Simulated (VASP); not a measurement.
Sn3Pt:

```xyz
4
Lattice="4.4860 0.0000 0.0000 0.0000 4.4860 0.0000 0.0000 0.0000 4.4860" Properties=species:S:1:pos:R:3 pbc="T T T"
Sn    0.0000    2.2430    2.2430
Sn    2.2430    0.0000    2.2430
Sn    2.2430    2.2430    0.0000
Pt    0.0000    0.0000    0.0000
```

- Program: VASP 6.6.1
- Task: relaxation of cell and atoms
- Functional: PBE
- Potentials or basis: VASP PAW PBE potentials, release 64 (Sn_d, Pt)
- Cutoff: 600 eV
- k mesh: 10 × 10 × 10
- Occupations: gaussian, width 0.1 eV
- Spin: no spin polarisation

At the start: pressure 2.6 GPa; volume 22.57 Å³/atom.

Q: Where does the relaxation end?

A: Over 3 steps the energy falls by 5.9 meV/atom and the volume is 23.32 Å³/atom (+3.3 %); space group Pm-3m (No. 221, to 0.1 Å) before and after.

Step by step:
```csv
step,energy change (eV),largest force (eV/Å),pressure (GPa),volume (Å³)
1,0.0000,0.0000,2.60,90.28
2,-0.0153,0.0000,-1.35,95.15
3,-0.0236,0.0000,0.01,93.28
```

Final structure:
```xyz
4
Lattice="4.5351 0.0000 0.0000 0.0000 4.5351 0.0000 0.0000 0.0000 4.5351" Properties=species:S:1:pos:R:3 pbc="T T T"
Sn    0.0000    2.2676    2.2676
Sn    2.2676    0.0000    2.2676
Sn    2.2676    2.2676    0.0000
Pt    0.0000    0.0000    0.0000
```

Run time: the PBE cell relaxation behind this (4 atoms in its input) needed 2.8 min of wall time on one MPI rank of Intel Xeon 6975P-C (Granite Rapids). Command: `mpirun -np 1 vasp_std > vasp.out`. The host was shared, so the time is rough.
